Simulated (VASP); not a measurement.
Runs of VASP 6.6.1 on ZnSe (Stilleite). The structure is that of space group R3m (No. 160), or close to it. The cells are those of the table. 

| cell | gap on the mesh (eV) | largest force (eV/Å) |
| --- | --- | --- |
| a = 4.008, b = 4.008, c = 9.717 Å, angles 65.6, 65.6, 60.0°, 4 atoms | (b) | 1.40 |
| a = 4.008, b = 4.008, c = 12.437 Å, angles 71.2, 71.2, 60.0°, 4 atoms | 0.38 | (c) |
| a = 4.008, b = 4.008, c = 10.607 Å, angles 67.8, 67.8, 60.0°, 4 atoms | 0.33 | 1.47 |
| a = 4.008, b = 4.008, c = 8.851 Å, angles 63.1, 63.1, 60.0°, 4 atoms | (a) | 1.05 |

Alike in all rows: task single point; level PBEsol; potentials or basis VASP PAW PBE potentials, release 64 (Zn, Se); no spin polarisation; k mesh 4 × 4 × 4; cutoff (eV) 400; smearing fermi-dirac 0.1 eV.

**Question.** Estimate the missing entries.

**Answer.** (a) 0.42; (b) 0.28; (c) 1.48.

Caveats: all runs use coarse meshes; the PAW data sets were made with another functional, which shifts forces and pressure a little.

A k mesh can miss the band edges, and the runs leave out spin-orbit coupling on Se.

Cost: 4 timed runs behind this (PBEsol single point; inputs of 4 atoms) needed 48 to 91 s of wall time each, on one MPI rank of AMD EPYC 7R13. Launch command: `mpirun -np 1 vasp_std > vasp.out`. The hosts were shared with other jobs, which can slow a run.
